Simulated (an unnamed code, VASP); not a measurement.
Given: the input of a run of VASP 6.6.1 on MnO.

The input POSCAR:

```
MnO
1.0
    0.0000000000      2.2239077028      2.2239077028
    2.2239077028      0.0000000000      2.2239077028
    2.2239077028      2.2239077028      0.0000000000
Mn O
1 1
Direct
    0.0000000000      0.0000000000      0.0000000000
    0.5000000000      0.5000000000      0.5000000000
```

File INCAR.step1:

```
PREC = Accurate
ENCUT = 520
ISMEAR = -1
SIGMA = 0.05
LREAL = F
LASPH = T
NELM = 150
ISPIN = 2
MAGMOM = 4 0
LMAXMIX = 4
NBANDS = 20
GGA = PE
ALGO = Normal
EDIFF = 1E-4
LWAVE = T
LCHARG = F
```

The input INCAR.step2:

```
PREC = Accurate
ENCUT = 520
EDIFF = 1E-6
ISMEAR = -1
SIGMA = 0.05
LREAL = F
LASPH = T
NELM = 150
ALGO = Normal
ISIF = 2
LWAVE = F
LCHARG = F
ISPIN = 2
MAGMOM = 4 0
LORBIT = 11
LMAXMIX = 4
METAGGA = R2SCAN
LMIXTAU = T
IVDW = 13
VDW_S6 = 1.0
VDW_S8 = 0.6018749
VDW_A1 = 0.51559235
VDW_A2 = 5.77342911
NBANDS = 20
ISTART = 1
```

Contents of KPOINTS:

```
Automatic mesh
0
Gamma
  10 10 10
```

Potentials or basis: VASP PAW PBE potentials, release 64 (Mn_pv, O).

The run is started by

```sh
$ cat potpaw_PBE.64/Mn_pv/POTCAR potpaw_PBE.64/O/POTCAR > POTCAR
$ cp INCAR.step1 INCAR
$ mpirun -np 1 vasp_std > vasp.out
$ cp INCAR.step2 INCAR
$ mpirun -np 1 vasp_std > vasp.out
```

Set up the same calculation for the unnamed code. Potentials there: unnamed-code PAW.

As run (the cutoff follows the program's own potentials):

Contents of input.yaml:

```yaml
crystal:
  lattice:
    - [0.0, 2.2239077028, 2.2239077028]
    - [2.2239077028, 0.0, 2.2239077028]
    - [2.2239077028, 2.2239077028, 0.0]
  atoms:
    - { symbol: Mn, position: [0.0, 0.0, 0.0], spin: 4.0 }
    - { symbol: O, position: [0.5, 0.5, 0.5] }
hamiltonian:
  xc: r2scan
  pseudopotentials: { kind: paw }
  dispersion: d4
magnetization:
  spin_polarized: true
kpoints:
  mp_grid: { grid: [10, 10, 10] }
scf:
  occupations: { method: fermi_dirac, width: 0.05 }
output:
  forces: true
  stress: true
  eigenvalues: true
```

Potentials or basis: unnamed-code PAW.

Run with:

```sh
$ dft run input.yaml --threads 2 --pin off --max-ram 5120MiB --backend cpu --events-out ev --progress --plain --runs-dir out
```

Both were run:

|  | VASP | unnamed code | unnamed code less VASP |
| --- | --- | --- | --- |
| gap on the k mesh at the Fermi level (eV) | none | none | - |
| pressure (GPa) | -0.7 | -0.9 | -0.18 |
| net moment per atom (μB) | 2.50 | 2.50 | 0.000 |
| size of the moment on the site where the two differ most (μB) | 4.54 | 4.26 | -0.278 |

VASP's potentials were made for PBE, not for r2SCAN. Site moments also hang on the region over which each program counts them. A gap of «none» marks a metal or a gap that the smearing closes. VASP's potentials hold 19 valence electrons a cell and the unnamed code's 21, so a difference there can come from the potentials and not from the codes.

Noted on the unnamed code's run: the magnetic or orbital state may not be the lowest.

Run times:

- unnamed code: 3.4 s of wall time on 2 threads of an AMD EPYC 7B13 (Zen 3), started by `dft run input.yaml --threads 2 --pin off --max-ram 5120MiB --backend cpu --events-out ev --progress --plain --runs-dir out`.

Each time is that of a single run on a host shared with other jobs, which can slow it. A time includes anything else that the run computed. The unnamed code was a development build.
